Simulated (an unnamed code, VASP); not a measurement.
## One calculation of Al2GaP3, two programs

```
Al Ga P
1.0
     3.40525    0.00000    0.00000
     0.00000    3.40525    0.00000
     0.00000    0.00000    9.82863
Al Ga P
2 1 3
Direct
  0.00000 0.00000 0.99994
  0.50000 0.50000 0.50158
  0.50000 0.50000 0.17134
  0.00000 0.00000 0.67469
  0.00000 0.00000 0.32747
  0.50000 0.50000 0.82498
```

Change from the starting cell: species swapped into the MnAl2Cr3 type (P4mm, No. 99).

Alike in both runs: task relaxation of cell and atoms; functional PBE; k mesh 6 × 6 × 2; occupations gaussian, width 0.1 eV; no spin polarisation.

```csv
,VASP,unnamed code
version,VASP 6.6.1,unnamed code
potentials or method,"VASP PAW PBE potentials, release 64 (Al, Ga_d, P)","scalar-relativistic, plane waves, PAW"
plane-wave cutoff (eV),600,420
valence electrons in the cell,34,34
```

VASP gave:

| Item | Value |
| --- | --- |
| gap on the k mesh at the Fermi level, each at its own relaxed structure (eV) | none |
| relaxed volume (Å³/atom) | 17.08 |
| relaxed length of the cell vector where the two differ most in proportion (Å) | 7.887 |

What did the unnamed code give for the same quantities?

gap on the k mesh at the Fermi level, each at its own relaxed structure (eV): none; relaxed volume (Å³/atom): 17.07; relaxed length of the cell vector where the two differ most in proportion (Å): 7.889.

A gap of «none» marks a metal or a gap that the smearing closes.

Run times:

- unnamed code: 267 s of wall time on 1 thread of an Intel Xeon at 2.5 GHz (Skylake/Cascade Lake), started by `dft run input.yaml --threads 1 --pin off --max-ram 2560MiB --backend cpu --events-out ev --progress --plain --runs-dir out`.

Each run was timed once on a shared host, so it is rough. The unnamed code's time covers its whole relaxation, of 22 steps. The unnamed code was a development build. These times show the scale of the cost.
